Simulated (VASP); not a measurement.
# SnO (Cmce) in VASP: single point with PBEsol

Aim: the single point of SnO with PBEsol.

Program: VASP 6.6.1. These are calculated values, not measurements. Logs are shortened: lines on timing, memory, paths and dates and some standing lists are left out, and cuts for length are marked.

## (1) The cell of the first run

It takes space group Cmce (No. 64, orthorhombic). The conventional cell has a = 5.474 Å, b = 5.476 Å, c = 10.222 Å, α = 90.00°, β = 90.00°, γ = 90.00°. Within 3.0 Å of Sn (site symmetry m) lie 4 O at 2.25 to 2.26 Å. Within 3.0 Å of O (site symmetry 2) lie 4 Sn at 2.25 to 2.26 Å and 4 O at 2.74 Å.

## (2) Single point, PBEsol

File INCAR:

```
SYSTEM = SnO
  ALGO = Normal
  EDIFF = 1E-6
  ENCUT = 1340
  GGA = PS
  GGA_COMPAT = .FALSE.
  ISIF = 2
  ISMEAR = 0
  LASPH = .TRUE.
  LCHARG = .TRUE.
  LELF = .TRUE.
  LREAL = .FALSE.
  LVHAR = .TRUE.
  LWAVE = .FALSE.
  NBANDS = 50
  NELM = 120
  PREC = Accurate
  SIGMA = 0.1
```

File KPOINTS:

```
k-points
0
G
  6 6 2
  0 0 0
```

File POSCAR:

```
SnO
1.0
    2.7369120000     -2.7377960000      0.0000000000
    2.7369120000      2.7377960000      0.0000000000
    0.0000000000      0.0000000000     10.2219600000
Sn O
4 4
Direct
    0.7365470000      0.2634530000      0.8638580000
    0.2634530000      0.7365470000      0.1361420000
    0.7634530000      0.2365470000      0.3638580000
    0.2365470000      0.7634530000      0.6361420000
    0.2619440000      0.2380560000      0.2500000000
    0.7380560000      0.7619440000      0.7500000000
    0.2380560000      0.2619440000      0.7500000000
    0.7619440000      0.7380560000      0.2500000000
```

Potentials or basis: VASP PAW PBE potentials, release 64 (Sn_d, O_h).

The run is started by

```console
$ cat potpaw_PBE.64/Sn_d/POTCAR potpaw_PBE.64/O_h/POTCAR > POTCAR
$ mpirun -np 1 vasp_std > vasp.out
```

OUTCAR:

```text
SYSTEM = SnO
   EDIFF = 1E-6
   ENCUT = 1340
   GGA = PS
   ISIF = 2
   ISMEAR = 0
   LASPH = .TRUE.
   LREAL = .FALSE.
   NELM = 120
   PREC = Accurate

 ion  position               nearest neighbor table
   1  0.737  0.263  0.864-   6 2.25   7 2.25   7 2.26   6 2.26   4 3.59   4 3.59   4 3.59   4 3.59

   2  0.263  0.737  0.136-   5 2.25   8 2.25   5 2.26   8 2.26   3 3.59   3 3.59   3 3.59   3 3.59

   3  0.763  0.237  0.364-   5 2.25   8 2.25   8 2.26   5 2.26   2 3.59   2 3.59   2 3.59   2 3.59

   4  0.237  0.763  0.636-   6 2.25   7 2.25   6 2.26   7 2.26   1 3.59   1 3.59   1 3.59   1 3.59

   5  0.262  0.238  0.250-   2 2.25   3 2.25   3 2.26   2 2.26
   6  0.738  0.762  0.750-   1 2.25   4 2.25   1 2.26   4 2.26
   7  0.238  0.262  0.750-   1 2.25   4 2.25   4 2.26   1 2.26
   8  0.762  0.738  0.250-   2 2.25   3 2.25   2 2.26   3 2.26

  LATTYP: Found a base centered orthorhombic cell.
 ALAT       =     5.4738240000
 B/A-ratio  =     1.0003229918
 C/A-ratio  =     1.8674257704

  Lattice vectors:

 A1 = (   2.7369120000,  -2.7377960000,   0.0000000000)
 A2 = (   2.7369120000,   2.7377960000,   0.0000000000)
 A3 = (   0.0000000000,   0.0000000000,  10.2219600000)

Analysis of symmetry for initial positions (statically):
=====================================================================
 Subroutine PRICEL returns:
 Original cell was already a primitive cell.

 Routine SETGRP: Setting up the symmetry group for a
 base centered orthorhombic supercell.

 Subroutine GETGRP returns: Found  8 space group operations
 (whereof  4 operations were pure point group operations)
 out of a pool of  8 trial point group operations.

The static configuration has the point symmetry C_2h.
 The point group associated with its full space group is D_2h.

Analysis of symmetry for dynamics (positions and initial velocities):
=====================================================================
 Subroutine PRICEL returns:
 Original cell was already a primitive cell.

 Routine SETGRP: Setting up the symmetry group for a
 base centered orthorhombic supercell.

 Subroutine GETGRP returns: Found  8 space group operations
 (whereof  4 operations were pure point group operations)
 out of a pool of  8 trial point group operations.

The dynamic configuration has the point symmetry C_2h.
 The point group associated with its full space group is D_2h.

 Subroutine INISYM returns: Found  8 space group operations
 (whereof  4 operations are pure point group operations),
 and found     1 'primitive' translations

----------------------------------------------------------------------------------------

                                     Primitive cell

  volume of cell :     153.1885

  direct lattice vectors                    reciprocal lattice vectors
     2.736912000 -2.737796000  0.000000000     0.182687642 -0.182628655  0.000000000
     2.736912000  2.737796000  0.000000000     0.182687642  0.182628655  0.000000000
     0.000000000  0.000000000 10.221960000     0.000000000  0.000000000  0.097828596

  length of vectors
     3.871203202  3.871203202 10.221960000     0.258317634  0.258317634  0.097828596

  position of ions in fractional coordinates (direct lattice)
     0.736547000  0.263453000  0.863858000
     0.263453000  0.736547000  0.136142000
     0.763453000  0.236547000  0.363858000
     0.236547000  0.763453000  0.636142000
     0.261944000  0.238056000  0.250000000
     0.738056000  0.761944000  0.750000000
     0.238056000  0.261944000  0.750000000
     0.761944000  0.738056000  0.250000000

  ion indices of the primitive-cell ions
   primitive index   ion index
                 1           1
                 2           2
                 3           3
                 4           4
                 5           5
                 6           6
                 7           7
                 8           8

----------------------------------------------------------------------------------------

 KPOINTS: k-points

Automatic generation of k-mesh.
 Grid dimensions read from file:
 generate k-points for:    6    6    2

 Generating k-lattice:

  Cartesian coordinates                     Fractional coordinates (reciprocal lattice)
     0.030447940 -0.030438109  0.000000000     0.166666667  0.000000000  0.000000000
     0.030447940  0.030438109  0.000000000     0.000000000  0.166666667  0.000000000
     0.000000000  0.000000000  0.048914298     0.000000000  0.000000000  0.500000000

  Length of vectors
     0.043052939  0.043052939  0.048914298

  Shift w.r.t. Gamma in fractional coordinates (k-lattice)
     0.000000000  0.000000000  0.000000000

 Subroutine IBZKPT returns following result:
 ===========================================

 Found     26 irreducible k-points:

 Following reciprocal coordinates:
            Coordinates               Weight
  0.000000  0.000000  0.000000      1.000000
  0.166667  0.000000  0.000000      4.000000
  0.333333  0.000000  0.000000      4.000000
  0.500000  0.000000  0.000000      2.000000
  0.166667  0.166667  0.000000      2.000000
  0.333333  0.166667  0.000000      4.000000
[... 16 lines left out ...]
  0.333333  0.333333  0.500000      2.000000
  0.500000  0.333333  0.500000      4.000000
 [... further k-points ...]
   k-points           NKPTS =     26   k-points in BZ     NKDIM =     26   number of bands    NBANDS=     50
   number of dos      NEDOS =    301   number of ions     NIONS =      8
   total plane-waves  NPLWV = 290304
   dimension x,y,z NGX =    48 NGY =   48 NGZ =  126
   dimension x,y,z NGXF=    96 NGYF=   96 NGZF=  252
   ions per type =               4   4
   NGX,Y,Z   is equivalent  to a cutoff of  20.61, 20.61, 20.49 a.u.
   NGXF,Y,Z  is equivalent  to a cutoff of  41.23, 41.23, 40.98 a.u.
 SYSTEM =  SnO
   PREC   = accura    normal or accurate (medium, high low for compatibility)
   ISTART =      0    job   : 0-new  1-cont  2-samecut
   ICHARG =      2    charge: 1-file 2-atom 10-const
   ISPIN  =      1    spin polarized calculation?
   LNONCOLLINEAR =      F non collinear calculations
   LSORBIT =      F    spin-orbit coupling
   LASPH  =      T    aspherical Exc in radial PAW
   ENCUT  = 1340.0 eV  98.49 Ry    9.92 a.u.  11.55 11.55 30.51*2*pi/ulx,y,z
   NELM   =    120;   NELMIN=  2; NELMDL= -5     # of ELM steps
   EDIFF  = 0.1E-05   stopping-criterion for ELM
   LREAL  =      F    real-space projection
   EDIFFG = 0.1E-04   stopping-criterion for IOM
   NSW    =      0    number of steps for IOM
   IBRION =     -1    ionic relax: 0-MD 1-quasi-New 2-CG
   NFREE  =      0    steps in history (QN), initial steepest desc. (CG)
   ISIF   =      2    stress and relaxation
   ISYM   =      2    0-nonsym 1-usesym 2-fastsym
   POTIM  = 0.5000    time-step for ionic-motion
   TEBEG  =    0.0;   TEEND  =   0.0 temperature during run
   PSTRESS=    0.0 pullay stress
   NELECT =      80.0000    total number of electrons
   NUPDOWN=      -1.0000    fix difference up-down
   EMIN   =  10.00;   EMAX   =-10.00  energy-range for DOS
   EFERMI =   0.00;   METHOD = LEGACY
   ISMEAR =     0;   SIGMA  =   0.10  broadening in eV -4-tet -1-fermi 0-gaus
   EFERMI_NEDOS =   21; number of points for ismear=-14 and -15
   IALGO  =     38    algorithm
   IMIX   =      4    mixing-type and parameters
     AMIX     =   0.40;   BMIX     =  1.00
     AMIX_MAG =   1.60;   BMIX_MAG =  1.00
  volume/ion in A,a.u.               =      19.15       129.22
  Fermi-wavevector in a.u.,A,eV,Ry     =   1.318346  2.491313 23.647424  1.738037
  Thomas-Fermi vector in A             =   2.448323
   LORBIT       =      0    0 simple, 1 ext, 2 COOP (PROOUT), +10 PAW based schemes
   GGA     = PS    functional components
   LHFCALC =     F    Hartree Fock is set to
   AEXX    =    0.0000 exact exchange contribution
   IVDW    =     0    specifies the selected vdW correction
   LEPSILON=     F    determine dielectric tensor
   LRPA    =     F    only Hartree local field effects (RPA)
 non-spin polarized calculation
 Gauss-broadening in eV      SIGMA  =   0.10
  energy-cutoff  :     1340.00
  volume of cell :      153.19
 maximum number of plane-waves:     17107
 NGX is ok and might be reduce to    48

 number of electron      80.0000005 magnetization

 Free energy of the ion-electron system (eV)
  ---------------------------------------------------
  ext. energy  EPLUGINS =         0.00000000
  ---------------------------------------------------
  free energy    TOTEN  =       -48.30899885 eV

  energy without entropy =      -48.30899577  energy(sigma->0) =      -48.30899731

 E-fermi :   6.2947     XC(G=0):  -9.9987

 val. band max:        6.0413047685   @ k =   0.0000   0.0000   0.0000
 cond. band min:       6.5499219197   @ k =   0.5000   0.5000   0.0000
 fundamental gap:      0.5086171512
 Fermi energy:         6.2946711067

 k-point     1 :       0.0000    0.0000    0.0000
  band No.  band energies     occupation
      1     -15.5482      2.00000
      2     -15.5397      2.00000
      3     -15.1967      2.00000
      4     -15.1881      2.00000
      5     -15.1834      2.00000
      6     -15.1826      2.00000
[... 42 lines left out ...]
     49      11.4340      0.00000
     50      11.4630      0.00000

 k-point     2 :       0.1667    0.0000    0.0000
  band No.  band energies     occupation
      1     -15.5348      2.00000
      2     -15.5287      2.00000
      3     -15.2103      2.00000
      4     -15.1971      2.00000
      5     -15.1801      2.00000
      6     -15.1786      2.00000
[... 42 lines left out ...]
     49      11.1453      0.00000
     50      11.6257      0.00000

 k-point     3 :       0.3333    0.0000    0.0000
  band No.  band energies     occupation
      1     -15.4982      2.00000
      2     -15.4964      2.00000
      3     -15.3329      2.00000
      4     -15.3188      2.00000
      5     -15.1811      2.00000
      6     -15.1719      2.00000
[... 42 lines left out ...]
     49      11.7885      0.00000
     50      11.9134      0.00000

 k-point     4 :       0.5000    0.0000    0.0000
  band No.  band energies     occupation
      1     -15.4373      2.00000
      2     -15.4373      2.00000
      3     -15.4291      2.00000
      4     -15.4291      2.00000
      5     -15.1823      2.00000
      6     -15.1823      2.00000
[... 999 lines left out ...]
 k-point    23 :       0.3333    0.3333    0.5000
  band No.  band energies     occupation
      1     -15.4892      2.00000
      2     -15.4892      2.00000
      3     -15.4141      2.00000
      4     -15.4141      2.00000
      5     -15.1639      2.00000
      6     -15.1639      2.00000
[... 42 lines left out ...]
     49      11.6964      0.00000
     50      11.6964      0.00000

 k-point    24 :       0.5000    0.3333    0.5000
  band No.  band energies     occupation
      1     -15.4669      2.00000
      2     -15.4669      2.00000
      3     -15.4665      2.00000
      4     -15.4665      2.00000
      5     -15.1632      2.00000
      6     -15.1632      2.00000
[... 42 lines left out ...]
     49      12.1256      0.00000
     50      12.1770      0.00000

 [... further k-points ...]

------------------------ aborting loop because EDIFF is reached ----------------------------------------

  FORCE on cell =-STRESS in cart. coord.  units (eV):
  Direction    XX          YY          ZZ          XY          YZ          ZX
  --------------------------------------------------------------------------------------
  -------------------------------------------------------------------------------------
  Total       -3.9676557     -3.9634413     -3.2680915      0.0000000     -0.0000000      0.0000000
  in kB      -41.4971695    -41.4530910    -34.1805223      0.0000000     -0.0000000      0.0000000
  external PRESSURE =     -39.0435943 kB  Pullay stress =       0.0000000 kB

 VOLUME and BASIS-vectors are now :
 -----------------------------------------------------------------------------
  energy-cutoff  :     1340.00
  volume of cell :      153.19
      direct lattice vectors                 reciprocal lattice vectors
     2.736912000 -2.737796000  0.000000000     0.182687642 -0.182628655  0.000000000
     2.736912000  2.737796000  0.000000000     0.182687642  0.182628655  0.000000000
     0.000000000  0.000000000 10.221960000     0.000000000  0.000000000  0.097828596

 POSITION                                       TOTAL-FORCE (eV/Angst)
 -----------------------------------------------------------------------------------
      2.73691     -1.29523      8.83032         0.000000     -0.042435     -0.313120
      2.73691      1.29523      1.39164         0.000000      0.042435      0.313120
      2.73691     -1.44256      3.71934         0.000000      0.042435     -0.313120
      2.73691      1.44256      6.50262         0.000000     -0.042435      0.313120
      1.36846     -0.06540      2.55549         0.000000      0.000795      0.000000
      4.10537      0.06540      7.66647         0.000000     -0.000795      0.000000
      1.36846      0.06540      7.66647         0.000000     -0.000795      0.000000
      4.10537     -0.06540      2.55549         0.000000      0.000795      0.000000
 -----------------------------------------------------------------------------------
    total drift:                               -0.000000     -0.000000      0.000000

  FREE ENERGIE OF THE ION-ELECTRON SYSTEM (eV)
  ---------------------------------------------------
  free  energy   TOTEN  =       -48.3089988545 eV

  energy  without entropy=      -48.3089957672  energy(sigma->0) =      -48.30899731
```

Run time: 20 min. Hardware: 1 thread of Intel Xeon Platinum 8488C (Sapphire Rapids), shared host; peak memory 1 GiB.

What came out:

```
Free energy            : -48.3090 eV
Pressure               : -3.9 GPa
Largest force          : 0.316 eV/Å
Band gap on the k mesh : 0.51 eV
```

Forces on the atoms (eV/Å):
```
Sn   0.000 -0.042 -0.313
Sn   0.000  0.042  0.313
Sn   0.000  0.042 -0.313
Sn   0.000 -0.042  0.313
O    0.000  0.001  0.000
O    0.000 -0.001  0.000
O    0.000 -0.001  0.000
O    0.000  0.001  0.000
```

Caveat: the cell stands under tension; semilocal functionals underestimate gaps, and a narrow one can read as zero; the PAW data sets were made with another functional, which shifts forces and pressure a little; spin-orbit coupling is left out, which moves the levels of the heavy elements.
